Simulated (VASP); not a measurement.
A run of VASP 6.6.1:

File INCAR:

```
ALGO = Normal
EDIFF = 1E-7
ENCUT = 520
GGA = PS
ISIF = 2
ISMEAR = -1
LASPH = T
LCHARG = F
LREAL = Auto
LWAVE = F
NBANDS = 74
NELM = 60
PREC = Accurate
SIGMA = 0.02
```

Contents of KPOINTS:

```
k-points
0
Gamma
  2 2 2
```

File POSCAR:

```
NaScSe2
1.0
    7.9360690000      0.0000000000      0.0000000000
    0.0000000000      7.9360690000      0.0000000000
    0.0000000000      0.0000000000      5.3780010000
Na Se Sc
4 8 4
Direct
    0.0073736758     -0.0044949206      0.0048562654
   -0.0104448437      0.4968149848     -0.0031677198
    0.5090542938     -0.0084574617      0.0049330597
    0.4850843661      0.5006299718      0.0004488657
   -0.0001343234     -0.0077955471      0.4929601166
    0.2455446141      0.2523004777     -0.0006227221
    0.0088441771      0.5029205265      0.5006871512
    0.2495119435      0.7569982065     -0.0046727399
    0.5084815921      0.0030648675      0.5051880801
    0.7538782740      0.2451529844      0.0015515058
    0.4996219161      0.4986153724      0.4933420429
    0.7606185128      0.7493238781     -0.0078826687
    0.2479784387      0.2473515540      0.5062827248
    0.2506772560      0.7468341064      0.4973907591
    0.7653878765      0.2558488340      0.4731300719
    0.7453859083      0.7645122541      0.4937446088
```

Potentials or basis: VASP PAW PBE potentials, release 64 (Na_pv, Se, Sc_sv).

The run is started by

```console
$ cat potpaw_PBE.64/Na_pv/POTCAR potpaw_PBE.64/Se/POTCAR potpaw_PBE.64/Sc_sv/POTCAR > POTCAR
$ mpirun -np 1 vasp_std > vasp.out
```

Hardware: 1 thread of Intel Xeon 8259CL, on a shared host.

Question: How long does it take, and how much memory?

Answer: It took 17 min on 1 thread of Intel Xeon 8259CL, with other jobs on the host, peak memory 0.43 GiB. Counts: scf iterations 19, k points 8.
